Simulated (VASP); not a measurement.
# AlTl2AuC6N6 (Fm-3m) in VASP: single point with PBE

Aim: the single point of AlTl2AuC6N6 with PBE.

Everything below comes from runs of VASP 6.6.1. Logs are shortened: lines on timing, memory, paths and dates and some standing lists are left out, and cuts for length are marked.

## Step 1: The cell of the first run

Symmetry: Fm-3m, No. 225, cubic system. The conventional cell has a = 10.099 Å, b = 10.099 Å, c = 10.099 Å, α = 90.00°, β = 90.00°, γ = 90.00°. Al (site symmetry m-3m) has 6 N at 1.96 Å within 2.6 Å. Within 4.7 Å of Tl (site symmetry -43m) lie 12 N at 3.61 Å and 12 C at 3.62 Å and 4 Al at 4.37 Å and 4 Au at 4.37 Å. Within 1.6 Å of C (site symmetry 4mm) lie 1 N at 1.17 Å. Au (site symmetry m-3m) has 6 C at 1.92 Å within 2.5 Å. Within 1.6 Å of N (site symmetry 4mm) lie 1 C at 1.17 Å.

## Step 2: Single point, PBE, collinear spin

INCAR reads:

```
SYSTEM = AlTl2AuC6N6
PREC = Accurate
ENCUT = 520
EDIFF = 1E-6
ISMEAR = 0
SIGMA = 0.1
LREAL = Auto
LASPH = .TRUE.
NELM = 150
ALGO = Normal
ISIF = 2
LWAVE = .FALSE.
LCHARG = .TRUE.
ISPIN = 2
MAGMOM = 0 0 0 0 0 0 0 0 0 1 0 0 0 0 0 0
LORBIT = 11
LMAXMIX = 4
GGA = PE
LELF = .TRUE.
LVHAR = .TRUE.
NBANDS = 65
```

KPOINTS reads:

```
Automatic mesh
0
G
  4 4 4
  0 0 0
```

POSCAR reads:

```
AlTl2AuC6N6
1.0
    0.0000000000      5.0495000000      5.0495000000
    5.0495000000      0.0000000000      5.0495000000
    5.0495000000      5.0495000000      0.0000000000
Al Tl C Au N
1 2 6 1 6
Direct
    0.5000000000      0.5000000000      0.5000000000
    0.2500000000      0.2500000000      0.2500000000
    0.7500000000      0.7500000000      0.7500000000
    0.8101792300      0.1898207700      0.1898207700
    0.1898207700      0.8101792300      0.1898207700
    0.1898207700      0.1898207700      0.8101792300
    0.1898207700      0.8101792300      0.8101792300
    0.8101792300      0.1898207700      0.8101792300
    0.8101792300      0.8101792300      0.1898207700
    0.0000000000      0.0000000000      0.0000000000
    0.6943261700      0.3056738300      0.3056738300
    0.3056738300      0.6943261700      0.3056738300
    0.3056738300      0.3056738300      0.6943261700
    0.3056738300      0.6943261700      0.6943261700
    0.6943261700      0.3056738300      0.6943261700
    0.6943261700      0.6943261700      0.3056738300
```

Potentials or basis: VASP PAW PBE potentials, release 64 (Al, Tl_d, C, Au, N).

Run with:

```bash
cat potpaw_PBE.64/Al/POTCAR potpaw_PBE.64/Tl_d/POTCAR potpaw_PBE.64/C/POTCAR potpaw_PBE.64/Au/POTCAR potpaw_PBE.64/N/POTCAR > POTCAR
mpirun -np 1 vasp_std > vasp.out
```

OUTCAR:

```text
SYSTEM = AlTl2AuC6N6
   PREC = Accurate
   ENCUT = 520
   EDIFF = 1E-6
   ISMEAR = 0
   LREAL = Auto
   LASPH = .TRUE.
   NELM = 150
   ISIF = 2
   ISPIN = 2
   LORBIT = 11
   GGA = PE

 ion  position               nearest neighbor table
   1  0.500  0.500  0.500-  11 1.96  12 1.96  13 1.96  14 1.96  15 1.96  16 1.96
   2  0.250  0.250  0.250-
   3  0.750  0.750  0.750-
   4  0.810  0.190  0.190-  11 1.17  10 1.92
   5  0.190  0.810  0.190-  12 1.17  10 1.92
   6  0.190  0.190  0.810-  13 1.17  10 1.92
   7  0.190  0.810  0.810-  14 1.17  10 1.92
   8  0.810  0.190  0.810-  15 1.17  10 1.92
   9  0.810  0.810  0.190-  16 1.17  10 1.92
  10  0.000  0.000  0.000-   4 1.92   5 1.92   6 1.92   7 1.92   8 1.92   9 1.92
  11  0.694  0.306  0.306-   4 1.17   1 1.96
  12  0.306  0.694  0.306-   5 1.17   1 1.96
  13  0.306  0.306  0.694-   6 1.17   1 1.96
  14  0.306  0.694  0.694-   7 1.17   1 1.96
  15  0.694  0.306  0.694-   8 1.17   1 1.96
  16  0.694  0.694  0.306-   9 1.17   1 1.96

  LATTYP: Found a face centered cubic cell.
 ALAT       =    10.0990000000

  Lattice vectors:

 A1 = (   0.0000000000,   5.0495000000,   5.0495000000)
 A2 = (   5.0495000000,   0.0000000000,   5.0495000000)
 A3 = (   5.0495000000,   5.0495000000,   0.0000000000)

Analysis of symmetry for initial positions (statically):
=====================================================================
 Subroutine PRICEL returns:
 Original cell was already a primitive cell.

 Routine SETGRP: Setting up the symmetry group for a
 face centered cubic supercell.

 Subroutine GETGRP returns: Found 48 space group operations
 (whereof 48 operations were pure point group operations)
 out of a pool of 48 trial point group operations.

The static configuration has the point symmetry O_h .

Analysis of symmetry for dynamics (positions and initial velocities):
=====================================================================
 Subroutine PRICEL returns:
 Original cell was already a primitive cell.

 Routine SETGRP: Setting up the symmetry group for a
 face centered cubic supercell.

 Subroutine GETGRP returns: Found 48 space group operations
 (whereof 48 operations were pure point group operations)
 out of a pool of 48 trial point group operations.

The dynamic configuration has the point symmetry O_h .

Analysis of structural, dynamic, and magnetic symmetry:
=====================================================================
 Subroutine PRICEL returns:
 Original cell was already a primitive cell.

 Routine SETGRP: Setting up the symmetry group for a
 face centered cubic supercell.

 Subroutine GETGRP returns: Found 48 space group operations
 (whereof 48 operations were pure point group operations)
 out of a pool of 48 trial point group operations.

The overall configuration has the point symmetry O_h .

 Subroutine INISYM returns: Found 48 space group operations
 (whereof 48 operations are pure point group operations),
 and found     1 'primitive' translations

----------------------------------------------------------------------------------------

                                     Primitive cell

  volume of cell :     257.4988

  direct lattice vectors                    reciprocal lattice vectors
     0.000000000  5.049500000  5.049500000    -0.099019705  0.099019705  0.099019705
     5.049500000  0.000000000  5.049500000     0.099019705 -0.099019705  0.099019705
     5.049500000  5.049500000  0.000000000     0.099019705  0.099019705 -0.099019705

  length of vectors
     7.141071383  7.141071383  7.141071383     0.171507160  0.171507160  0.171507160

  position of ions in fractional coordinates (direct lattice)
     0.500000000  0.500000000  0.500000000
     0.250000000  0.250000000  0.250000000
     0.750000000  0.750000000  0.750000000
     0.810179230  0.189820770  0.189820770
     0.189820770  0.810179230  0.189820770
     0.189820770  0.189820770  0.810179230
[... 8 lines left out ...]
     0.694326170  0.305673830  0.694326170
     0.694326170  0.694326170  0.305673830

  ion indices of the primitive-cell ions
   primitive index   ion index
                 1           1
                 2           2
                 3           3
                 4           4
                 5           5
                 6           6
[... 8 lines left out ...]
                15          15
                16          16

----------------------------------------------------------------------------------------

 KPOINTS: Automatic mesh

Automatic generation of k-mesh.
 Grid dimensions read from file:
 generate k-points for:    4    4    4

 Generating k-lattice:

  Cartesian coordinates                     Fractional coordinates (reciprocal lattice)
    -0.024754926  0.024754926  0.024754926     0.250000000  0.000000000  0.000000000
     0.024754926 -0.024754926  0.024754926     0.000000000  0.250000000  0.000000000
     0.024754926  0.024754926 -0.024754926     0.000000000  0.000000000  0.250000000

  Length of vectors
     0.042876790  0.042876790  0.042876790

  Shift w.r.t. Gamma in fractional coordinates (k-lattice)
     0.000000000  0.000000000  0.000000000

 Subroutine IBZKPT returns following result:
 ===========================================

 Found      8 irreducible k-points:

 Following reciprocal coordinates:
            Coordinates               Weight
  0.000000  0.000000  0.000000      1.000000
  0.250000  0.000000  0.000000      8.000000
  0.500000  0.000000  0.000000      4.000000
  0.250000  0.250000  0.000000      6.000000
  0.500000  0.250000  0.000000     24.000000
 -0.250000  0.250000  0.000000     12.000000
  0.500000  0.500000  0.000000      3.000000
 -0.250000  0.500000  0.250000      6.000000
   k-points           NKPTS =      8   k-points in BZ     NKDIM =      8   number of bands    NBANDS=     65
   number of dos      NEDOS =    301   number of ions     NIONS =     16
   total plane-waves  NPLWV = 157464
   dimension x,y,z NGX =    54 NGY =   54 NGZ =   54
   dimension x,y,z NGXF=   108 NGYF=  108 NGZF=  108
   ions per type =               1   2   6   1   6
   NGX,Y,Z   is equivalent  to a cutoff of  12.57, 12.57, 12.57 a.u.
   NGXF,Y,Z  is equivalent  to a cutoff of  25.14, 25.14, 25.14 a.u.
 SYSTEM =  AlTl2AuC6N6
   PREC   = accura    normal or accurate (medium, high low for compatibility)
   ISTART =      0    job   : 0-new  1-cont  2-samecut
   ICHARG =      2    charge: 1-file 2-atom 10-const
   ISPIN  =      2    spin polarized calculation?
   LNONCOLLINEAR =      F non collinear calculations
   LSORBIT =      F    spin-orbit coupling
   LASPH  =      T    aspherical Exc in radial PAW
   ENCUT  =  520.0 eV  38.22 Ry    6.18 a.u.  13.28 13.28 13.28*2*pi/ulx,y,z
   NELM   =    150;   NELMIN=  2; NELMDL= -5     # of ELM steps
   EDIFF  = 0.1E-05   stopping-criterion for ELM
   LREAL  =      T    real-space projection
   EDIFFG = 0.1E-04   stopping-criterion for IOM
   NSW    =      0    number of steps for IOM
   IBRION =     -1    ionic relax: 0-MD 1-quasi-New 2-CG
   NFREE  =      0    steps in history (QN), initial steepest desc. (CG)
   ISIF   =      2    stress and relaxation
   ISYM   =      2    0-nonsym 1-usesym 2-fastsym
   POTIM  = 0.5000    time-step for ionic-motion
   TEBEG  =    0.0;   TEEND  =   0.0 temperature during run
   PSTRESS=    0.0 pullay stress
   NELECT =      94.0000    total number of electrons
   NUPDOWN=      -1.0000    fix difference up-down
   EMIN   =  10.00;   EMAX   =-10.00  energy-range for DOS
   EFERMI =   0.00;   METHOD = LEGACY
   ISMEAR =     0;   SIGMA  =   0.10  broadening in eV -4-tet -1-fermi 0-gaus
   EFERMI_NEDOS =   21; number of points for ismear=-14 and -15
   IALGO  =     38    algorithm
   IMIX   =      4    mixing-type and parameters
     AMIX     =   0.40;   BMIX     =  1.00
     AMIX_MAG =   1.60;   BMIX_MAG =  1.00
  volume/ion in A,a.u.               =      16.09       108.61
  Fermi-wavevector in a.u.,A,eV,Ry     =   1.170018  2.211013 18.625577  1.368941
  Thomas-Fermi vector in A             =   2.306482
   LORBIT       =     11    0 simple, 1 ext, 2 COOP (PROOUT), +10 PAW based schemes
   GGA     = PE    functional components
   LHFCALC =     F    Hartree Fock is set to
   AEXX    =    0.0000 exact exchange contribution
   IVDW    =     0    specifies the selected vdW correction
   LEPSILON=     F    determine dielectric tensor
   LRPA    =     F    only Hartree local field effects (RPA)
 spin polarized calculation
 Gauss-broadening in eV      SIGMA  =   0.10
  energy-cutoff  :      520.00
  volume of cell :      257.50
 maximum number of plane-waves:      6971
 NGX is ok and might be reduce to    54

 number of electron      94.0000020 magnetization       0.0104566

 number of electron      94.0000020 magnetization      -0.0001718

 Free energy of the ion-electron system (eV)
  ---------------------------------------------------
  ext. energy  EPLUGINS =         0.00000000
  ---------------------------------------------------
  free energy    TOTEN  =      -102.50079030 eV

  energy without entropy =     -102.39224288  energy(sigma->0) =     -102.44651659

 E-fermi :   5.4087     XC(G=0):  -9.0922

 val. band max:        5.4041379541   @ k =   0.2500   0.0000   0.0000
 cond. band min:       5.4250279744   @ k =  -0.2500   0.2500   0.0000
 fundamental gap:      0.0208900203
 Fermi energy:         5.4087001333

 spin component 1

 k-point     1 :       0.0000    0.0000    0.0000
  band No.  band energies     occupation
      1     -15.8886      1.00000
      2     -15.4780      1.00000
      3     -15.4780      1.00000
      4     -15.4780      1.00000
      5     -15.3545      1.00000
      6     -15.3545      1.00000
[... 485 lines left out ...]
     58       6.5270      0.00000
     59       6.6262      0.00000
 Fermi energy:         5.4087001333

 spin component 2

 k-point     1 :       0.0000    0.0000    0.0000
  band No.  band energies     occupation
      1     -15.8886      1.00000
      2     -15.4780      1.00000
      3     -15.4780      1.00000
      4     -15.4780      1.00000
      5     -15.3544      1.00000
      6     -15.3544      1.00000
[... 485 lines left out ...]
     58       6.5268      0.00000
     59       6.6262      0.00000
 [bands above 59 left out]

------------------------ aborting loop because EDIFF is reached ----------------------------------------

  FORCE on cell =-STRESS in cart. coord.  units (eV):
  Direction    XX          YY          ZZ          XY          YZ          ZX
  --------------------------------------------------------------------------------------
  -------------------------------------------------------------------------------------
  Total       25.3756065     25.3756065     25.3756065     -0.0000000     -0.0000000      0.0000000
  in kB      157.8890051    157.8890051    157.8890051     -0.0000000     -0.0000000      0.0000000
  external PRESSURE =     157.8890051 kB  Pullay stress =       0.0000000 kB

 VOLUME and BASIS-vectors are now :
 -----------------------------------------------------------------------------
  energy-cutoff  :      520.00
  volume of cell :      257.50
      direct lattice vectors                 reciprocal lattice vectors
     0.000000000  5.049500000  5.049500000    -0.099019705  0.099019705  0.099019705
     5.049500000  0.000000000  5.049500000     0.099019705 -0.099019705  0.099019705
     5.049500000  5.049500000  0.000000000     0.099019705  0.099019705 -0.099019705

 POSITION                                       TOTAL-FORCE (eV/Angst)
 -----------------------------------------------------------------------------------
      5.04950      5.04950      5.04950         0.000000      0.000000      0.000000
      2.52475      2.52475      2.52475        -0.000000      0.000000      0.000000
      7.57425      7.57425      7.57425        -0.000000      0.000000      0.000000
      1.91700      5.04950      5.04950         4.412830      0.000000      0.000000
      5.04950      1.91700      5.04950         0.000000      4.412830      0.000000
      5.04950      5.04950      1.91700         0.000000      0.000000      4.412830
[... 8 lines left out ...]
      5.04950      7.01200      5.04950         0.000000     -1.370949      0.000000
      5.04950      5.04950      7.01200         0.000000      0.000000     -1.370949
 -----------------------------------------------------------------------------------
    total drift:                                0.000000      0.000000      0.000000

  FREE ENERGIE OF THE ION-ELECTRON SYSTEM (eV)
  ---------------------------------------------------
  free  energy   TOTEN  =      -102.5007902957 eV

  energy  without entropy=     -102.3922428798  energy(sigma->0) =     -102.44651659

 total charge

# of ion       s       p       d       tot
------------------------------------------
    1        0.279   0.380   0.000   0.660
    2        1.283   0.192   9.652  11.127
    3        1.283   0.192   9.652  11.127
    4        0.958   1.683   0.000   2.641
    5        0.958   1.683   0.000   2.641
    6        0.958   1.683   0.000   2.641
[... 8 lines left out ...]
   15        1.310   2.612   0.000   3.922
   16        1.310   2.612   0.000   3.922
--------------------------------------------------
tot         17.253  27.825  27.917  72.995

 magnetization (x)

# of ion       s       p       d       tot
------------------------------------------
    1        0.000   0.000   0.000   0.000
    2        0.000  -0.000   0.000  -0.000
    3        0.000  -0.000   0.000  -0.000
    4        0.000   0.000   0.000   0.000
    5        0.000   0.000   0.000   0.000
    6        0.000   0.000   0.000   0.000
[... 8 lines left out ...]
   15        0.000  -0.000   0.000  -0.000
   16        0.000  -0.000   0.000  -0.000
--------------------------------------------------
tot          0.000   0.000   0.000   0.001
```

It took 7 min on 1 thread of Intel Xeon 6975P-C (Granite Rapids), shared host; peak memory 0.62 GiB.

What came out:

| Property | Result |
| --- | --- |
| Free energy | -102.5008 eV |
| Pressure | 15.8 GPa |
| Largest force | 4.413 eV/Å |
| Band gap on the k mesh | zero (filled and empty bands overlap) |
| Net moment | 0.00 μB per cell |
| Valence electrons inside the program's atomic spheres | Al 0.66; Tl 11.13; C 2.64; Au 10.70; N 3.92 |

Forces on the atoms (eV/Å):
```
Al   0.000  0.000  0.000
Tl   0.000  0.000  0.000
Tl   0.000  0.000  0.000
C    4.413  0.000  0.000
C    0.000  4.413  0.000
C    0.000  0.000  4.413
C   -4.413  0.000  0.000
C    0.000 -4.413  0.000
C    0.000  0.000 -4.413
Au   0.000  0.000  0.000
N    1.371  0.000  0.000
N    0.000  1.371  0.000
N    0.000  0.000  1.371
N   -1.371  0.000  0.000
N    0.000 -1.371  0.000
N    0.000  0.000 -1.371
```

Caveat: the cell stands under pressure; spin-orbit coupling is left out, which moves the levels of the heavy elements; forces of over 1 eV/Å act on the atoms, so gaps and moduli don't describe the material at rest.

The gap in the log of VASP goes by the Fermi energy; the results here count the filled bands.